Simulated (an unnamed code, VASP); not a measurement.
ZrO2 in VASP and in the unnamed code

```
CELL_PARAMETERS angstrom
0.00000 2.55790 2.55790
2.55790 0.00000 2.55790
2.55790 2.55790 0.00000
ATOMIC_POSITIONS crystal
Zr 0.00000 0.00000 0.00000
O 0.25000 0.25000 0.25000
O 0.75000 0.75000 0.75000
```

Alike in both runs: task single point; functional HSE06; k mesh 6 × 6 × 6; occupations gaussian, width 0.02 eV; no spin polarisation.

|  | VASP | unnamed code |
| --- | --- | --- |
| version | VASP 6.6.1 | unnamed code |
| potentials or method | VASP PAW PBE potentials, release 64 (Zr_sv, O) | scalar-relativistic, plane waves, PAW |
| plane-wave cutoff (eV) | 520 | 420 |
| valence electrons in the cell | 24 | 24 |

VASP gave:

* gap on the k mesh at the Fermi level (eV): 4.92
* least direct gap on the mesh (eV): 5.30
* pressure (GPa): -6.3

Problem. Estimate the unnamed code's values.

Solution. gap on the k mesh at the Fermi level (eV): 4.93; least direct gap on the mesh (eV): 5.31; pressure (GPa): -6.7.

With one functional, cell and mesh, what is left measures potentials, basis and numerics. The unnamed code's warnings: stress exchange threshold loose, stress scf threshold loose.

Run times:

- unnamed code: 6.2 min of wall time on 2 threads of an Intel Xeon at 2.5 GHz (Skylake/Cascade Lake), started by `dft run input.yaml --threads 2 --pin off --max-ram 5120MiB --backend cpu --events-out ev --progress --plain --runs-dir out`.

Each run was timed once on a shared host, so it is rough. A run may also have computed things that aren't shown. The unnamed code was a development build.
